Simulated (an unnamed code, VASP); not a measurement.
One calculation of SbC, two programs

INCAR

```
SYSTEM = SbC
  ALGO = Normal
  EDIFF = 1E-6
  ENCUT = 600
  GGA = PE
  GGA_COMPAT = .FALSE.
  ISIF = 2
  ISMEAR = 0
  LASPH = .TRUE.
  LCHARG = .FALSE.
  LREAL = .FALSE.
  LWAVE = .FALSE.
  NBANDS = 12
  NELM = 120
  PREC = Accurate
  SIGMA = 0.1
```

The input KPOINTS:

```
k-points
0
G
  6 6 6
  0 0 0
```

Contents of POSCAR:

```
SbC
1.0
    0.0000000000      2.7868433600      2.7868433600
    2.7868433600      0.0000000000      2.7868433600
    2.7868433600      2.7868433600      0.0000000000
Sb C
1 1
Direct
    0.0000000000      0.0000000000      0.0000000000
    0.5000000000      0.5000000000      0.5000000000
```

Input for the unnamed code:

```yaml
crystal:
  lattice:
    - [0.0, 2.78684336, 2.78684336]
    - [2.78684336, 0.0, 2.78684336]
    - [2.78684336, 2.78684336, 0.0]
  atoms:
    - { symbol: Sb, position: [0.0, 0.0, 0.0] }
    - { symbol: C, position: [0.5, 0.5, 0.5] }
basis:
  ecutwfc: 420
kpoints:
  mp_grid: { grid: [6, 6, 6] }
hamiltonian:
  xc: pbe
scf:
  occupations: { method: gaussian, width: 0.1 }
  lower_state_search: "off"
output:
  forces: true
  stress: true
  eigenvalues: true
```

Change from the starting cell: species swapped into the GeTe type (Fm-3m, No. 225).

Alike in both runs: task single point; functional PBE; k mesh 6 × 6 × 6; occupations gaussian, width 0.1 eV; no spin polarisation.

```csv
,VASP,unnamed code
version,VASP 6.6.1,unnamed code
potentials or method,"VASP PAW PBE potentials, release 64 (Sb, C), cutoff 600 eV","scalar-relativistic, plane waves, PAW"
valence electrons in the cell,9,19
```

```csv
,VASP,unnamed code,unnamed code less VASP
gap on the k mesh at the Fermi level (eV),none,none,-
pressure (GPa),-19.8,-19.6,+0.19
```

A gap of «none» marks a metal or a gap that the smearing closes. With one functional, cell and mesh, what is left measures potentials, basis and numerics. VASP's potentials hold 9 valence electrons a cell and the unnamed code's 19, so a difference there can come from the potentials and not from the codes.

Spin-orbit coupling is off throughout.

Cost of the runs:

- unnamed code: 0.81 s of wall time on 1 thread of an Arm Neoverse V2, started by `dft run input.yaml --threads 1 --pin off --max-ram 2048MiB --backend cpu --events-out ev --progress --plain --runs-dir out`.

Each time is that of a single run on a host shared with other jobs, which can slow it. A time includes anything else that the run computed. The unnamed code was a development build.
